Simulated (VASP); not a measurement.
A run of VASP 6.6.1 is set up as follows.

The input INCAR:

```
SYSTEM = Mg
ALGO     = Normal         ! electronic algorithm
EDIFF    = 1E-6           ! SCF threshold, eV
ENCUT    = 520            ! plane-wave cutoff, eV
GGA      = PE             ! functional
GGA_COMPAT= .False.      
ISIF     = 2              ! what is computed and relaxed
ISMEAR   = 0              ! smearing method
LASPH    = .True.         ! aspherical terms in the spheres
LCHARG   = .True.         ! write CHGCAR
LELF     = .True.         ! ELF
LREAL    = .False.        ! projectors in reciprocal space
LVHAR    = .True.       
LWAVE    = .False.        ! write WAVECAR
NBANDS   = 7              ! bands
NELM     = 120            ! most SCF steps
PREC     = Accurate       ! precision mode
SIGMA    = 0.1            ! smearing width, eV
```

KPOINTS

```
k-points
0
Gamma
  10 10 10
  0 0 0
```

File POSCAR:

```
Mg
1.0
    3.5266200000      0.0000000000      0.0000000000
    0.0000000000      3.5266200000      0.0000000000
    0.0000000000      0.0000000000      3.5266200000
Mg
1
Direct
    0.0000000000      0.0000000000      0.0000000000
```

Potentials or basis: VASP PAW PBE potentials, release 64 (Mg).

Command:

```bash
$ cat potpaw_PBE.64/Mg/POTCAR > POTCAR
$ mpirun -np 1 vasp_std > vasp.out
```

Question: Estimate the band gap on the k mesh.

Answer: Zero (bands 1 and 2 overlap by 4.11 eV).

Question: What does it give for the pressure?

Answer: -3.8 GPa.

The PBE single point behind this took 13 s of wall time on one MPI rank of AMD EPYC 7R43 (Zen 3). The host was shared with other jobs, which can slow a run.
